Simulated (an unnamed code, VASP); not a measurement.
**In4BiSb3: VASP beside the unnamed code**

```
CELL_PARAMETERS angstrom
4.72035 0.00000 0.00000
0.00000 4.72106 6.66516
0.00000 -4.72106 6.66516
ATOMIC_POSITIONS crystal
Sb 0.00000 0.99979 0.99979
Sb 0.50000 0.99952 0.50050
Sb 0.50000 0.50050 0.99952
Bi 0.00000 0.50040 0.50040
In 0.50000 0.87517 0.87517
In 0.00000 0.88031 0.37285
In 0.00000 0.37285 0.88031
In 0.50000 0.37146 0.37146
```

Alike in both runs: task single point; functional r2SCAN; k mesh 4 × 4 × 4; occupations fermi-dirac, width 0.02 eV; no spin polarisation.

|  | VASP | unnamed code |
| --- | --- | --- |
| version | VASP 6.6.1 | unnamed code |
| potentials or method | VASP PAW PBE potentials, release 64 (Sb, Bi_d, In_d) | plane waves, PAW |
| plane-wave cutoff (eV) | 520 | 500 |
| valence electrons in the cell | 82 | 112 |

|  | VASP | unnamed code | unnamed code less VASP |
| --- | --- | --- | --- |
| pressure (GPa) | -1.1 | -1.1 | +0.01 |
| traceless stress, the component that is largest in VASP (GPa) | 0.23 | 0.23 | -0.003 |

VASP's potentials were made for PBE, not for r2SCAN. With one functional, cell and mesh, what is left measures potentials, basis and numerics. VASP's potentials hold 82 valence electrons a cell and the unnamed code's 112, so a difference there can come from the potentials and not from the codes.

Neither program's run includes spin-orbit coupling.

Run times:

- unnamed code: 35 s of wall time on 2 threads of an Arm Neoverse V2, started by `dft run input.yaml --threads 2 --pin off --max-ram 3686MiB --backend cpu --events-out ev --progress --plain --runs-dir out`.

Each run was timed once on a host shared with other jobs, which can slow it. A run may also have computed things that aren't shown. The unnamed code was a development build. These times show the scale of the cost.
